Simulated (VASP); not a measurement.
# ZrS (Fm-3m) in VASP: further runs

ZrS is run at these levels: LDA; tasks: single point.

Program: VASP 6.6.1. These are calculated values, not measurements. Logs are shortened: lines on timing, memory, paths and dates and some standing lists are left out, and cuts for length are marked.

## Step 1: The cell of the first run

It takes space group Fm-3m (No. 225, cubic). Conventional cell: a = 4.975 Å, b = 4.975 Å, c = 4.975 Å, α = 90.00°, β = 90.00°, γ = 90.00°. Within 3.3 Å of Zr (site symmetry m-3m) lie 6 S at 2.49 Å. Within 3.3 Å of S (site symmetry m-3m) lie 6 Zr at 2.49 Å.

## Step 2: Single point, LDA, collinear spin (15.40 Å³/atom)

INCAR reads:

```
SYSTEM = ZrS
ALGO = Normal
EDIFF = 1E-6
ENCUT = 520
GGA = CA
ISIF = 2
ISMEAR = 0
ISPIN = 2
LASPH = .True.
LCHARG = .False.
LMAXMIX = 4
LORBIT = 11
LREAL = .False.
LWAVE = .False.
MAGMOM = 0.8 0
NBANDS = 20
NELM = 150
NUPDOWN = 0.8
PREC = Accurate
SIGMA = 0.15
```

KPOINTS reads:

```
k-points
0
Gamma
  16 16 16
  0 0 0
```

POSCAR reads:

```
ZrS
1.0
    0.0000000000      2.4876726478      2.4876726478
    2.4876726478      0.0000000000      2.4876726478
    2.4876726478      2.4876726478      0.0000000000
Zr S
1 1
Direct
    0.0000000000      0.0000000000      0.0000000000
    0.5000000000      0.5000000000      0.5000000000
```

Potentials or basis: VASP PAW LDA potentials, release 64 (Zr_sv, S).

Launch:

```console
$ cat potpaw_LDA.64/Zr_sv/POTCAR potpaw_LDA.64/S/POTCAR > POTCAR
$ mpirun -np 1 vasp_std > vasp.out
```

OUTCAR:

```text
SYSTEM = ZrS
   EDIFF = 1E-6
   ENCUT = 520
   GGA = CA
   ISIF = 2
   ISMEAR = 0
   ISPIN = 2
   LASPH = .True.
   LORBIT = 11
   LREAL = .False.
   NELM = 150
   NUPDOWN = 0.8
   PREC = Accurate

 ion  position               nearest neighbor table
   1  0.000  0.000  0.000-   2 2.49   2 2.49   2 2.49   2 2.49   2 2.49   2 2.49
   2  0.500  0.500  0.500-   1 2.49   1 2.49   1 2.49   1 2.49   1 2.49   1 2.49

  LATTYP: Found a face centered cubic cell.
 ALAT       =     4.9753452956

  Lattice vectors:

 A1 = (   0.0000000000,   2.4876726478,   2.4876726478)
 A2 = (   2.4876726478,   0.0000000000,   2.4876726478)
 A3 = (   2.4876726478,   2.4876726478,   0.0000000000)

Analysis of symmetry for initial positions (statically):
=====================================================================
 Subroutine PRICEL returns:
 Original cell was already a primitive cell.

 Routine SETGRP: Setting up the symmetry group for a
 face centered cubic supercell.

 Subroutine GETGRP returns: Found 48 space group operations
 (whereof 48 operations were pure point group operations)
 out of a pool of 48 trial point group operations.

The static configuration has the point symmetry O_h .

Analysis of symmetry for dynamics (positions and initial velocities):
=====================================================================
 Subroutine PRICEL returns:
 Original cell was already a primitive cell.

 Routine SETGRP: Setting up the symmetry group for a
 face centered cubic supercell.

 Subroutine GETGRP returns: Found 48 space group operations
 (whereof 48 operations were pure point group operations)
 out of a pool of 48 trial point group operations.

The dynamic configuration has the point symmetry O_h .

Analysis of structural, dynamic, and magnetic symmetry:
=====================================================================
 Subroutine PRICEL returns:
 Original cell was already a primitive cell.

 Routine SETGRP: Setting up the symmetry group for a
 face centered cubic supercell.

 Subroutine GETGRP returns: Found 48 space group operations
 (whereof 48 operations were pure point group operations)
 out of a pool of 48 trial point group operations.

The overall configuration has the point symmetry O_h .

 Subroutine INISYM returns: Found 48 space group operations
 (whereof 48 operations are pure point group operations),
 and found     1 'primitive' translations

----------------------------------------------------------------------------------------

                                     Primitive cell

  volume of cell :      30.7900

  direct lattice vectors                    reciprocal lattice vectors
     0.000000000  2.487672648  2.487672648    -0.200991075  0.200991075  0.200991075
     2.487672648  0.000000000  2.487672648     0.200991075 -0.200991075  0.200991075
     2.487672648  2.487672648  0.000000000     0.200991075  0.200991075 -0.200991075

  length of vectors
     3.518100397  3.518100397  3.518100397     0.348126754  0.348126754  0.348126754

  position of ions in fractional coordinates (direct lattice)
     0.000000000  0.000000000  0.000000000
     0.500000000  0.500000000  0.500000000

  ion indices of the primitive-cell ions
   primitive index   ion index
                 1           1
                 2           2

----------------------------------------------------------------------------------------

 KPOINTS: k-points

Automatic generation of k-mesh.
 Grid dimensions read from file:
 generate k-points for:   16   16   16

 Generating k-lattice:

  Cartesian coordinates                     Fractional coordinates (reciprocal lattice)
    -0.012561942  0.012561942  0.012561942     0.062500000  0.000000000  0.000000000
     0.012561942 -0.012561942  0.012561942     0.000000000  0.062500000  0.000000000
     0.012561942  0.012561942 -0.012561942     0.000000000  0.000000000  0.062500000

  Length of vectors
     0.021757922  0.021757922  0.021757922

  Shift w.r.t. Gamma in fractional coordinates (k-lattice)
     0.000000000  0.000000000  0.000000000

 Subroutine IBZKPT returns following result:
 ===========================================

 Found    145 irreducible k-points:

 Following reciprocal coordinates:
            Coordinates               Weight
  0.000000  0.000000  0.000000      1.000000
  0.062500  0.000000  0.000000      8.000000
  0.125000  0.000000  0.000000      8.000000
  0.187500  0.000000  0.000000      8.000000
  0.250000  0.000000  0.000000      8.000000
  0.312500  0.000000  0.000000      8.000000
[... 16 lines left out ...]
 -0.125000  0.062500  0.000000     24.000000
 -0.062500  0.062500  0.000000     12.000000
 [... further k-points ...]
   k-points           NKPTS =    145   k-points in BZ     NKDIM =    145   number of bands    NBANDS=     20
   number of dos      NEDOS =    301   number of ions     NIONS =      2
   total plane-waves  NPLWV =  21952
   dimension x,y,z NGX =    28 NGY =   28 NGZ =   28
   dimension x,y,z NGXF=    56 NGYF=   56 NGZF=   56
   ions per type =               1   1
   NGX,Y,Z   is equivalent  to a cutoff of  13.23, 13.23, 13.23 a.u.
   NGXF,Y,Z  is equivalent  to a cutoff of  26.46, 26.46, 26.46 a.u.
 SYSTEM =  ZrS
   PREC   = accura    normal or accurate (medium, high low for compatibility)
   ISTART =      0    job   : 0-new  1-cont  2-samecut
   ICHARG =      2    charge: 1-file 2-atom 10-const
   ISPIN  =      2    spin polarized calculation?
   LNONCOLLINEAR =      F non collinear calculations
   LSORBIT =      F    spin-orbit coupling
   LASPH  =      T    aspherical Exc in radial PAW
   ENCUT  =  520.0 eV  38.22 Ry    6.18 a.u.   6.54  6.54  6.54*2*pi/ulx,y,z
   NELM   =    150;   NELMIN=  2; NELMDL= -5     # of ELM steps
   EDIFF  = 0.1E-05   stopping-criterion for ELM
   LREAL  =      F    real-space projection
   EDIFFG = 0.1E-04   stopping-criterion for IOM
   NSW    =      0    number of steps for IOM
   IBRION =     -1    ionic relax: 0-MD 1-quasi-New 2-CG
   NFREE  =      0    steps in history (QN), initial steepest desc. (CG)
   ISIF   =      2    stress and relaxation
   ISYM   =      2    0-nonsym 1-usesym 2-fastsym
   POTIM  = 0.5000    time-step for ionic-motion
   TEBEG  =    0.0;   TEEND  =   0.0 temperature during run
   PSTRESS=    0.0 pullay stress
   NELECT =      18.0000    total number of electrons
   NUPDOWN=       0.8000    fix difference up-down
   EMIN   =  10.00;   EMAX   =-10.00  energy-range for DOS
   EFERMI =   0.00;   METHOD = LEGACY
   ISMEAR =     0;   SIGMA  =   0.15  broadening in eV -4-tet -1-fermi 0-gaus
   EFERMI_NEDOS =   21; number of points for ismear=-14 and -15
   IALGO  =     38    algorithm
   IMIX   =      4    mixing-type and parameters
     AMIX     =   0.40;   BMIX     =  1.00
     AMIX_MAG =   1.60;   BMIX_MAG =  1.00
  volume/ion in A,a.u.               =      15.40       103.89
  Fermi-wavevector in a.u.,A,eV,Ry     =   1.368871  2.586791 25.494693  1.873807
  Thomas-Fermi vector in A             =   2.494796
   LORBIT       =     11    0 simple, 1 ext, 2 COOP (PROOUT), +10 PAW based schemes
   GGA     = CA    functional components
   LHFCALC =     F    Hartree Fock is set to
   AEXX    =    0.0000 exact exchange contribution
   IVDW    =     0    specifies the selected vdW correction
   LEPSILON=     F    determine dielectric tensor
   LRPA    =     F    only Hartree local field effects (RPA)
 spin polarized calculation
 Gauss-broadening in eV      SIGMA  =   0.15
  energy-cutoff  :      520.00
  volume of cell :       30.79
 maximum number of plane-waves:       869
 NGX is ok and might be reduce to    28

 number of electron      18.0000000 magnetization       0.8000000

 Free energy of the ion-electron system (eV)
  ---------------------------------------------------
  ext. energy  EPLUGINS =         0.00000000
  ---------------------------------------------------
  free energy    TOTEN  =       -16.77018920 eV

  energy without entropy =      -16.75915994  energy(sigma->0) =      -16.76467457

 E-fermi :  11.9655     XC(G=0): -12.3080

 val. band max:       13.1337309490   @ k =  -0.3125   0.1875   0.0000
 cond. band min:      11.9668201113   @ k =   0.0625   0.0625   0.0000
 fundamental gap:     -1.1669108378
 Fermi energy:        13.1391652420

 spin component 1

 k-point     1 :       0.0000    0.0000    0.0000
  band No.  band energies     occupation
      1     -36.7682      1.00000
      2     -14.9068      1.00000
      3     -14.9068      1.00000
      4     -14.9068      1.00000
      5      -3.9157      1.00000
      6       9.0804      1.00000
[... 12 lines left out ...]
     19      31.4465      0.00000
     20      31.4465      0.00000
[... 507 lines left out ...]
 k-point    24 :      -0.0625    0.0625    0.0000
  band No.  band energies     occupation
      1     -36.7622      1.00000
      2     -14.9746      1.00000
      3     -14.9228      1.00000
      4     -14.9078      1.00000
      5      -3.7276      1.00000
      6       8.0738      1.00000
[... 12 lines left out ...]
     19      29.2110      0.00000
     20      30.5684      0.00000

 [... further k-points ...]

 spin component 2

 k-point     1 :       0.0000    0.0000    0.0000
  band No.  band energies     occupation
      1     -36.5170      1.00000
      2     -14.6230      1.00000
      3     -14.6230      1.00000
      4     -14.6230      1.00000
      5      -3.7274      1.00000
      6       9.2557      1.00000
[... 12 lines left out ...]
     19      31.7681      0.00000
     20      31.7681      0.00000
[... 507 lines left out ...]
 k-point    24 :      -0.0625    0.0625    0.0000
  band No.  band energies     occupation
      1     -36.5110      1.00000
      2     -14.6907      1.00000
      3     -14.6389      1.00000
      4     -14.6239      1.00000
      5      -3.5405      1.00000
      6       8.2773      1.00000
[... 12 lines left out ...]
     19      29.4741      0.00000
     20      30.8219      0.00000

 [... further k-points ...]

------------------------ aborting loop because EDIFF is reached ----------------------------------------

  FORCE on cell =-STRESS in cart. coord.  units (eV):
  Direction    XX          YY          ZZ          XY          YZ          ZX
  --------------------------------------------------------------------------------------
  -------------------------------------------------------------------------------------
  Total        3.9084457      3.9084457      3.9084457     -0.0000000      0.0000000      0.0000000
  in kB      203.3784688    203.3784688    203.3784688     -0.0000000      0.0000000      0.0000000
  external PRESSURE =     203.3784688 kB  Pullay stress =       0.0000000 kB

 VOLUME and BASIS-vectors are now :
 -----------------------------------------------------------------------------
  energy-cutoff  :      520.00
  volume of cell :       30.79
      direct lattice vectors                 reciprocal lattice vectors
     0.000000000  2.487672648  2.487672648    -0.200991075  0.200991075  0.200991075
     2.487672648  0.000000000  2.487672648     0.200991075 -0.200991075  0.200991075
     2.487672648  2.487672648  0.000000000     0.200991075  0.200991075 -0.200991075

 POSITION                                       TOTAL-FORCE (eV/Angst)
 -----------------------------------------------------------------------------------
      0.00000      0.00000      0.00000         0.000000      0.000000      0.000000
      2.48767      2.48767      2.48767         0.000000      0.000000     -0.000000
 -----------------------------------------------------------------------------------
    total drift:                                0.000000      0.000000      0.000000

  FREE ENERGIE OF THE ION-ELECTRON SYSTEM (eV)
  ---------------------------------------------------
  free  energy   TOTEN  =       -16.7701892012 eV

  energy  without entropy=      -16.7591599415  energy(sigma->0) =      -16.76467457

 total charge

# of ion       s       p       d       tot
------------------------------------------
    1        2.153   5.999   1.934  10.085
    2        1.317   2.533   0.000   3.850
--------------------------------------------------
tot          3.470   8.531   1.934  13.935

 magnetization (x)

# of ion       s       p       d       tot
------------------------------------------
    1        0.007   0.004   0.440   0.452
    2        0.004   0.042   0.000   0.046
--------------------------------------------------
tot          0.011   0.046   0.440   0.497
```

Wall time 3.4 min (1 thread of Intel Xeon 6975P-C (Granite Rapids), shared host); peak memory 0.25 GiB.

Results:

```yaml
Free_energy: -16.7702 eV
Pressure: 20.3 GPa
Net_moment: 0.80 μB per cell
Site_moments: Zr +0.45; S +0.05 μB
Valence_electrons_inside_the_program's_atomic_spheres: Zr 10.09; S 3.85
```

Caveat: the cell stands under pressure; the total moment is fixed, so each spin has its own Fermi level and the state may be an excited one.

## Step 3: Single point, LDA, collinear spin (15.40 Å³/atom)

INCAR reads:

```
PREC     = Accurate       # precision mode
ENCUT    = 520            # plane-wave cutoff, eV
EDIFF    = 1E-7           # SCF threshold, eV
ISMEAR   = 0              # smearing method
SIGMA    = 0.15           # smearing width, eV
LREAL    = False          # projectors in reciprocal space
LASPH    = True           # aspherical terms in the spheres
NELM     = 150            # most SCF steps
ALGO     = Normal         # electronic algorithm
ISIF     = 2              # what is computed and relaxed
LWAVE    = False          # write WAVECAR
LCHARG   = False          # write CHGCAR
ISPIN    = 2              # spin polarisation
MAGMOM   = 0.7 0          # initial moments
LORBIT   = 11             # projections on sites
NUPDOWN  = 0.7            # fixed moment
LMAXMIX  = 4              # l up to which the mixer works
NBANDS   = 20             # bands
```

KPOINTS reads:

```
Automatic mesh
0
Gamma
  16 16 16
```

POSCAR is that of step 2.

Potentials or basis: VASP PAW LDA potentials, release 64 (Zr_sv, S).

Launch:

```console
$ cat potpaw_LDA.64/Zr_sv/POTCAR potpaw_LDA.64/S/POTCAR > POTCAR
$ mpirun -np 1 vasp_std > vasp.out
```

Wall time 3.6 min (1 thread of Intel Xeon 6975P-C (Granite Rapids), shared host); peak memory 0.25 GiB.

The run converged. Its results:

- Free energy: -16.8247 eV
- Pressure: 19.9 GPa
- Net moment: 0.70 μB per cell
- Site moments: Zr +0.40; S +0.04 μB
- Valence electrons inside the program's atomic spheres: Zr 10.08; S 3.85

Caveat: the cell stands under pressure; the total moment is fixed, so each spin has its own Fermi level and the state may be an excited one.
